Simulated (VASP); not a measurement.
CoW3: single point with PBEsol

The system is CoW3.

```
CELL_PARAMETERS angstrom
3.43748 0.00000 0.00000
0.00000 3.43748 0.00000
0.00000 0.00000 4.86059
ATOMIC_POSITIONS crystal
Co 0.00000 0.00000 0.00000
W 0.00000 0.50000 0.50000
W 0.50000 0.00000 0.50000
W 0.50000 0.50000 0.00000
```

This cell differs from its parent crystal: ratio of the length along z to the lengths across it x 1.414, volume and fractional coordinates fixed.

- Program: VASP 6.6.1
- Task: single point
- Functional: PBEsol
- Potentials or basis: VASP PAW PBE potentials, release 64 (Co, W_sv)
- Cutoff: 520 eV
- k mesh: 14 × 14 × 14
- Occupations: gaussian, width 0.15 eV
- Spin: no spin polarisation

| Item | Value |
| --- | --- |
| Pressure | 15.5 GPa |
| Band gap on the k mesh | zero (an odd number of electrons rules out a gap without spin polarisation) |

Stress tensor (GPa, compression positive):
```
 41.14   0.00   0.00
  0.00  41.14   0.00
  0.00   0.00 -35.75
```

Levels at points of the mesh, in eV from the Fermi level:
```csv
k point,band 23,band 24,band 25,band 26,band 27,band 28
"(0.00, 0.00, 0.00)",-0.70,-0.70,0.71,0.98,1.90,1.90
"(0.50, 0.00, 0.00)",-1.25,-0.98,-0.84,-0.22,0.29,0.66
"(0.50, 0.50, 0.00)",-2.32,-2.21,-1.36,0.73,0.73,1.51
"(0.00, 0.00, 0.50)",-2.57,-2.57,-0.50,0.78,0.78,1.36
"(0.50, 0.00, 0.50)",-1.94,-1.32,-1.28,-0.05,-0.01,0.76
"(0.50, 0.50, 0.50)",-0.03,0.26,0.26,0.66,1.14,1.22
```

Wall time 24 min on 1 thread of Intel Xeon 8259CL, with other jobs on the host, peak memory 0.51 GiB.

Caveat: the stress differs along the axes, from -36 to 41 GPa; the PAW data sets were made with another functional, which shifts forces and pressure a little; spin-orbit coupling is left out, which moves the levels of the heavy elements; the run has no spin polarisation. Spin polarisation is off, so any magnetic state and its effect on volume and gap are missing.
